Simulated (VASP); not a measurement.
# In4S3 (P-6m2) in VASP: a series of runs

The runs below take In4S3 through relaxation of cell and atoms, single point, with PBE.

All numbers are computed with VASP 6.6.1; they aren't measurements. Logs are shortened: lines on timing, memory, paths and dates and some standing lists are left out, and cuts for length are marked.

### 1 The cell of the first run

Symmetry: P-6m2, No. 187, hexagonal system. The conventional cell has a = 3.905 Å, b = 3.905 Å, c = 16.065 Å, α = 90.00°, β = 90.00°, γ = 120.00°. Within 3.4 Å of In (site symmetry 3m) lie 3 S at 2.55 Å and 1 In at 2.83 Å. Within 4.0 Å of In (site symmetry 3m) lie 3 S at 2.88 Å and 7 In at 3.60 to 3.91 Å. Within 3.4 Å of S (site symmetry 3m) lie 3 In at 2.55 Å. Within 4.0 Å of S (site symmetry -6m2) lie 6 In at 2.88 Å and 6 S at 3.91 Å.

### 2 Relaxation of cell and atoms, PBE

Contents of INCAR:

```
SYSTEM = In4S3
  PREC = Accurate
  ENCUT = 500
  EDIFF = 1E-7
  ISMEAR = 0
  SIGMA = 0.02
  LREAL = .False.
  LASPH = .True.
  NELM = 120
  ALGO = Normal
  ISIF = 3
  LWAVE = .False.
  LCHARG = .False.
  GGA = PE
  IBRION = 2
  NSW = 100
  EDIFFG = -0.01
  GGA_COMPAT = .False.
  NELMIN = 4
```

Contents of KPOINTS:

```
regular mesh
0
Gamma
  12 12 4
  0 0 0
```

Contents of POSCAR:

```
In4S3
1.0
    3.9052739989      0.0000000000      0.0000000000
   -1.9526369995      3.3820664918      0.0000000000
    0.0000000000      0.0000000000     16.0651712953
In S
4 3
Direct
    0.0000000000      0.0000000000      0.9117821631
    0.0000000000      0.0000000000      0.0882178369
    0.6666666667      0.3333333333      0.6120054925
    0.6666666667      0.3333333333      0.3879945075
    0.3333333333      0.6666666667      0.8378560410
    0.3333333333      0.6666666667      0.1621439590
    0.0000000000      0.0000000000      0.5000000000
```

Potentials or basis: VASP PAW PBE potentials, release 64 (In_d, S).

Launch:

```bash
$ cat potpaw_PBE.64/In_d/POTCAR potpaw_PBE.64/S/POTCAR > POTCAR
$ mpirun -np 1 vasp_std > vasp.out
```

OUTCAR:

```text
SYSTEM = In4S3
   PREC = Accurate
   ENCUT = 500
   EDIFF = 1E-7
   ISMEAR = 0
   LREAL = .False.
   LASPH = .True.
   NELM = 120
   ISIF = 3
   GGA = PE
   IBRION = 2
   NSW = 100
   EDIFFG = -0.01
   NELMIN = 4

 ion  position               nearest neighbor table
   1  0.000  0.000  0.912-   5 2.55   5 2.55   5 2.55   2 2.83
   2  0.000  0.000  0.088-   6 2.55   6 2.55   6 2.55   1 2.83
   3  0.667  0.333  0.612-   7 2.88   7 2.88   7 2.88   4 3.60
   4  0.667  0.333  0.388-   7 2.88   7 2.88   7 2.88   3 3.60
   5  0.333  0.667  0.838-   1 2.55   1 2.55   1 2.55
   6  0.333  0.667  0.162-   2 2.55   2 2.55   2 2.55
   7  0.000  0.000  0.500-   3 2.88   4 2.88   3 2.88   4 2.88   3 2.88   4 2.88

  LATTYP: Found a hexagonal cell.
 ALAT       =     3.9052739989
 C/A-ratio  =     4.1137116883

  Lattice vectors:

 A1 = (   3.9052739989,   0.0000000000,   0.0000000000)
 A2 = (  -1.9526369995,   3.3820664918,   0.0000000000)
 A3 = (   0.0000000000,   0.0000000000,  16.0651712953)

Analysis of symmetry for initial positions (statically):
=====================================================================
 Subroutine PRICEL returns:
 Original cell was already a primitive cell.

 Routine SETGRP: Setting up the symmetry group for a
 hexagonal supercell.

 Subroutine GETGRP returns: Found 12 space group operations
 (whereof 12 operations were pure point group operations)
 out of a pool of 24 trial point group operations.

The static configuration has the point symmetry D_3h.

Analysis of symmetry for dynamics (positions and initial velocities):
=====================================================================
 Subroutine PRICEL returns:
 Original cell was already a primitive cell.

 Routine SETGRP: Setting up the symmetry group for a
 hexagonal supercell.

 Subroutine GETGRP returns: Found 12 space group operations
 (whereof 12 operations were pure point group operations)
 out of a pool of 24 trial point group operations.

The dynamic configuration has the point symmetry D_3h.

 Subroutine INISYM returns: Found 12 space group operations
 (whereof 12 operations are pure point group operations),
 and found     1 'primitive' translations

----------------------------------------------------------------------------------------

                                     Primitive cell

  volume of cell :     212.1871

  direct lattice vectors                    reciprocal lattice vectors
[... 106 lines left out ...]
   TEBEG  =    0.0;   TEEND  =   0.0 temperature during run
   PSTRESS=    0.0 pullay stress
   NELECT =      70.0000    total number of electrons
   NUPDOWN=      -1.0000    fix difference up-down
   EMIN   =  10.00;   EMAX   =-10.00  energy-range for DOS
   EFERMI =   0.00;   METHOD = LEGACY
   ISMEAR =     0;   SIGMA  =   0.02  broadening in eV -4-tet -1-fermi 0-gaus
   EFERMI_NEDOS =   21; number of points for ismear=-14 and -15
   IALGO  =     38    algorithm
   IMIX   =      4    mixing-type and parameters
     AMIX     =   0.40;   BMIX     =  1.00
     AMIX_MAG =   1.60;   BMIX_MAG =  1.00
  volume/ion in A,a.u.               =      30.31       204.56
  Fermi-wavevector in a.u.,A,eV,Ry     =   1.131187  2.137634 17.409806  1.279585
  Thomas-Fermi vector in A             =   2.267886
   LORBIT       =      0    0 simple, 1 ext, 2 COOP (PROOUT), +10 PAW based schemes
   GGA     = PE    functional components
   LHFCALC =     F    Hartree Fock is set to
   AEXX    =    0.0000 exact exchange contribution
   IVDW    =     0    specifies the selected vdW correction
   LEPSILON=     F    determine dielectric tensor
   LRPA    =     F    only Hartree local field effects (RPA)
 conjugate gradient relaxation of ions
 non-spin polarized calculation
 Gauss-broadening in eV      SIGMA  =   0.02
  energy-cutoff  :      500.00
  volume of cell :      212.19
 maximum number of plane-waves:      5433
   NGX = 15   NGY = 15   NGZ = 59

--------------------------------------- Ionic step        1  -------------------------------------------

 number of electron      69.9999998 magnetization

 Free energy of the ion-electron system (eV)
  ---------------------------------------------------
  ext. energy  EPLUGINS =         0.00000000
  ---------------------------------------------------
  free energy    TOTEN  =       -25.45357990 eV

  energy without entropy =      -25.45357645  energy(sigma->0) =      -25.45357817

------------------------ aborting loop because EDIFF is reached ----------------------------------------

  FORCE on cell =-STRESS in cart. coord.  units (eV):
  Direction    XX          YY          ZZ          XY          YZ          ZX
  --------------------------------------------------------------------------------------
  -------------------------------------------------------------------------------------
  Total       -0.0473762     -0.0473762      0.0516401      0.0000000     -0.0000000      0.0000000
  in kB       -0.3577271     -0.3577271      0.3899228      0.0000000     -0.0000000      0.0000000
  external PRESSURE =      -0.1085104 kB  Pullay stress =       0.0000000 kB
[... 110 lines left out ...]
--------------------------------------- Ionic step        4  -------------------------------------------

 number of electron      69.9999999 magnetization

 Free energy of the ion-electron system (eV)
  ---------------------------------------------------
  ext. energy  EPLUGINS =         0.00000000
  ---------------------------------------------------
  free energy    TOTEN  =       -25.45394638 eV

  energy without entropy =      -25.45394506  energy(sigma->0) =      -25.45394572

 E-fermi :   4.2510     XC(G=0):  -8.5772

 val. band max:        4.2106776155   @ k =   0.3333   0.3333   0.5000
 cond. band min:       4.2880184906   @ k =   0.0000   0.0000   0.5000
 fundamental gap:      0.0773408751
 Fermi energy:         4.2509684635

 k-point     1 :       0.0000    0.0000    0.0000
  band No.  band energies     occupation
      1     -11.2973      2.00000
      2     -11.1217      2.00000
      3     -11.1217      2.00000
      4     -11.0552      2.00000
      5     -11.0552      2.00000
      6     -11.0172      2.00000
[... 1069 lines left out ...]
     41       7.7254      0.00000
     42       8.2628      0.00000

 [... further k-points ...]

------------------------ aborting loop because EDIFF is reached ----------------------------------------

  FORCE on cell =-STRESS in cart. coord.  units (eV):
  Direction    XX          YY          ZZ          XY          YZ          ZX
  --------------------------------------------------------------------------------------
  -------------------------------------------------------------------------------------
  Total       -0.0048060     -0.0048060      0.0620605      0.0000000     -0.0000000      0.0000000
  in kB       -0.0363447     -0.0363447      0.4693237      0.0000000     -0.0000000      0.0000000
  external PRESSURE =       0.1322114 kB  Pullay stress =       0.0000000 kB
[... 22 lines left out ...]
  FREE ENERGIE OF THE ION-ELECTRON SYSTEM (eV)
  ---------------------------------------------------
  free  energy   TOTEN  =       -25.4539463771 eV

  energy  without entropy=      -25.4539450638  energy(sigma->0) =      -25.45394572

 reached required accuracy - stopping structural energy minimisation
```

OSZICAR:

```text
N       E                     dE             d eps       ncg     rms          rms(c)
DAV:   1     0.702181360049E+03    0.70218E+03   -0.31306E+04  4788   0.184E+03
[... 40 lines left out ...]
DAV:   2    -0.254541990164E+02    0.83507E-03   -0.30866E-03  6386   0.659E-01    0.996E-02
DAV:   3    -0.254539918678E+02    0.20715E-03   -0.44359E-04  7014   0.219E-01    0.596E-02
DAV:   4    -0.254539459998E+02    0.45868E-04   -0.83968E-05  7188   0.879E-02    0.195E-02
DAV:   5    -0.254539451666E+02    0.83324E-06   -0.25351E-05  6670   0.405E-02    0.129E-02
DAV:   6    -0.254539457588E+02   -0.59223E-06   -0.28289E-06  5936   0.143E-02    0.839E-03
DAV:   7    -0.254539463230E+02   -0.56418E-06   -0.21191E-07  3752   0.430E-03    0.972E-04
DAV:   8    -0.254539463771E+02   -0.54040E-07   -0.97416E-08  2702   0.305E-03
   4 F= -.25453946E+02 E0= -.25453946E+02  d E =-.105859E-03
```

CONTCAR:

```text
In4S3
   1.00000000000000
     3.8999802695920143    0.0000000000000782    0.0000000000000000
    -1.9499901348458717    3.3774819877384310    0.0000000000000000
    -0.0000000000000000   -0.0000000000000000   16.0841448703145069
  In              S
     4     3
Direct
     0.0000000000000000    0.0000000000000000    0.9120528624368612
     0.0000000000000000    1.0000000000000000    0.0879471375631387
     0.6666666667000030    0.3333333332999970    0.6119111439030408
     0.6666666667000030    0.3333333332999970    0.3880888560969592
     0.3333333332999970    0.6666666667000030    0.8377660951173460
     0.3333333332999970    0.6666666667000030    0.1622339048826540
     1.0000000000000000    1.0000000000000000    0.5000000000000000

  0.00000000E+00  0.00000000E+00  0.00000000E+00
  0.00000000E+00  0.00000000E+00  0.00000000E+00
  0.00000000E+00  0.00000000E+00  0.00000000E+00
  0.00000000E+00  0.00000000E+00  0.00000000E+00
  0.00000000E+00  0.00000000E+00  0.00000000E+00
  0.00000000E+00  0.00000000E+00  0.00000000E+00
  0.00000000E+00  0.00000000E+00  0.00000000E+00
```

Run time: 35 min. Hardware: 1 thread of Intel Xeon 8259CL, shared host; peak memory 0.54 GiB.

Results:

```yaml
Free_energy: -25.4539 eV
Relaxed_volume: 30.27 Å³/atom
Relaxed_cell: a = 3.900 Å, b = 3.900 Å, c = 16.084 Å, α = 90.00°, β = 90.00°, γ = 120.00°
Space_group_after_relaxing_to_0.1_Å: P-6m2 (No. 187)
Energy_gained_by_relaxing: 0.1 meV/atom
Ionic_steps: 4
Pressure_after_relaxing: 0.0 GPa
Largest_force_after_relaxing: 0.008 eV/Å
Band_gap_on_the_k_mesh: 0.08 eV (least direct gap 0.31 eV)
```

Forces in eV/Å, atoms in the order of the input:
```
In   0.000  0.000 -0.003
In   0.000  0.000  0.003
In   0.000  0.000 -0.006
In   0.000  0.000  0.006
S    0.000  0.000  0.008
S    0.000  0.000 -0.008
S    0.000  0.000  0.000
```

The path:
```tsv
step	energy change (eV)	largest force (eV/Å)	pressure (GPa)	volume (Å³)
1	0.0000	0.0465	-0.01	212.19
2	-0.0002	0.0123	-0.02	212.12
3	-0.0003	0.0126	-0.03	212.08
4	-0.0004	0.0079	0.01	211.86
```

Final structure:
```
CELL_PARAMETERS angstrom
3.89998 0.00000 0.00000
-1.94999 3.37748 0.00000
0.00000 0.00000 16.08414
ATOMIC_POSITIONS crystal
In 0.00000 0.00000 0.91205
In 0.00000 0.00000 0.08795
In 0.66667 0.33333 0.61191
In 0.66667 0.33333 0.38809
S 0.33333 0.66667 0.83777
S 0.33333 0.66667 0.16223
S 0.00000 0.00000 0.50000
```

Caveat: spin-orbit coupling is left out, which moves the levels of the heavy elements. A k mesh can miss the band edges.

### 3 Single point, PBE

Contents of INCAR:

```
SYSTEM = In4S3
PREC = Accurate ; ENCUT = 500
EDIFF = 1E-6 ; ISMEAR = 0
SIGMA = 0.1 ; LREAL = .False.
LASPH = .True. ; NELM = 120
ALGO = Normal ; ISIF = 2
LWAVE = .False. ; LCHARG = .True.
GGA = PE ; LELF = .True.
LVHAR = .True. ; NBANDS = 44
GGA_COMPAT = .False.
```

Contents of KPOINTS:

```
regular mesh
0
Gamma
  6 6 1
  0 0 0
```

POSCAR is that of step 2.

Potentials or basis: VASP PAW PBE potentials, release 64 (In_d, S).

Launch:

```bash
$ cat potpaw_PBE.64/In_d/POTCAR potpaw_PBE.64/S/POTCAR > POTCAR
$ mpirun -np 1 vasp_std > vasp.out
```

It took 61 s on 1 thread of Intel Xeon 8481C, shared host; peak memory 0.3 GiB.

It converged, with:

* Free energy: -25.4723 eV
* Pressure: 0.0 GPa
* Largest force: 0.055 eV/Å
* Band gap on the k mesh: 0.57 eV (least direct gap 1.02 eV)

Forces on the atoms (eV/Å):
```
In   0.000  0.000  0.055
In   0.000  0.000 -0.055
In   0.000  0.000 -0.005
In   0.000  0.000  0.005
S    0.000  0.000 -0.042
S    0.000  0.000  0.042
S    0.000  0.000  0.000
```

Levels at points of the mesh, in eV from the valence-band top:
| k point | band 31 | band 32 | band 33 | band 34 | band 35 | band 36 | band 37 | band 38 | band 39 | band 40 |
| --- | --- | --- | --- | --- | --- | --- | --- | --- | --- | --- |
| (0.00, 0.00, 0.00) | -2.23 | -1.56 | -1.13 | -1.13 | -0.70 | 0.57 | 1.56 | 2.13 | 4.04 | 4.04 |
| (0.50, 0.00, 0.00) | -3.11 | -2.35 | -2.13 | -1.90 | -0.75 | 0.68 | 1.07 | 1.40 | 2.21 | 3.15 |

Caveat: spin-orbit coupling is left out, which moves the levels of the heavy elements. A k mesh can miss the band edges.
